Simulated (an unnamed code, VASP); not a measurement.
CsCl in VASP and in the unnamed code

```
Cs Cl
1.0
     4.12300    0.00000    0.11586
     0.00000    4.12300    0.00000
     0.11586    0.00000    4.12300
Cs Cl
1 1
Direct
  0.00000 0.00000 0.00000
  0.50000 0.50000 0.50000
```

Change from the starting cell: strain +0.0562 x Voigt [0, 0, 0, 0, 1, 0], atoms carried along.

Alike in both runs: task single point; functional PBE; k mesh 6 × 6 × 6; occupations gaussian, width 0.05 eV; no spin polarisation.

```csv
,VASP,unnamed code
version,VASP 6.6.1,unnamed code
potentials or method,"VASP PAW PBE potentials, release 64 (Cs_sv, Cl), cutoff 500 eV","scalar-relativistic, plane waves, PAW"
valence electrons in the cell,16,16
```

|  | VASP | unnamed code | unnamed code less VASP |
| --- | --- | --- | --- |
| gap on the k mesh at the Fermi level (eV) | 5.24 | 5.25 | +0.012 |
| least direct gap on the mesh (eV) | 5.24 | 5.25 | +0.012 |
| pressure (GPa) | 1.1 | 1.1 | -0.02 |
| traceless stress, the component that is largest in VASP (GPa) | -0.47 | -0.45 | +0.015 |

Spin-orbit coupling is off throughout.

Time and hardware:

|  | VASP | unnamed code |
| --- | --- | --- |
| wall time | not given | 3.6 s |
| run on | 1 core | 1 thread |
| processor | AMD EPYC 7R43 (Zen 3) | Arm Neoverse V1 |
| launch command | `mpirun -np 1 vasp_std > vasp.out` | `dft run input.yaml --threads 1 --pin off --max-ram 2560MiB --backend cpu --events-out ev --progress --plain --runs-dir out` |

Each time is that of a single run on a shared host, so it is rough. A time includes anything else that the run computed. The unnamed code was a development build.
